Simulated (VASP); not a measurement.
A run of VASP 6.6.1:

INCAR

```
SYSTEM = Y
PREC = Accurate
ENCUT = 500
EDIFF = 1E-7
ISMEAR = 1
SIGMA = 0.05
LREAL = .False.
LASPH = .True.
NELM = 120
ALGO = Normal
ISIF = 3
LWAVE = .False.
LCHARG = .False.
IBRION = 2
NSW = 80
EDIFFG = -0.03
PSTRESS = 300.0
GGA_COMPAT = .False.
NELMIN = 4
```

The input KPOINTS:

```
Automatic mesh
0
Gamma
  16 16 16
  0 0 0
```

File POSCAR:

```
Y
1.0
    0.0000000000      2.5450000000      2.5450000000
    2.5450000000      0.0000000000      2.5450000000
    2.5450000000      2.5450000000      0.0000000000
Y
1
Direct
    0.0000000000      0.0000000000      0.0000000000
```

Potentials or basis: VASP PAW LDA potentials, release 64 (Y_sv).

Run with:

```console
$ cat potpaw_LDA.64/Y_sv/POTCAR > POTCAR
$ mpirun -np 1 vasp_std > vasp.out
```

Hardware: 1 thread of AMD EPYC 7R43 64-Core Processor (Zen 3), on a shared host.

Task: How long does it take, and how much memory?

Result: Wall time 3.3 min on 1 thread of AMD EPYC 7R43 64-Core Processor (Zen 3) (shared host), peak memory 0.21 GiB. Counts: scf iterations 58, k points 145, ion steps 5.
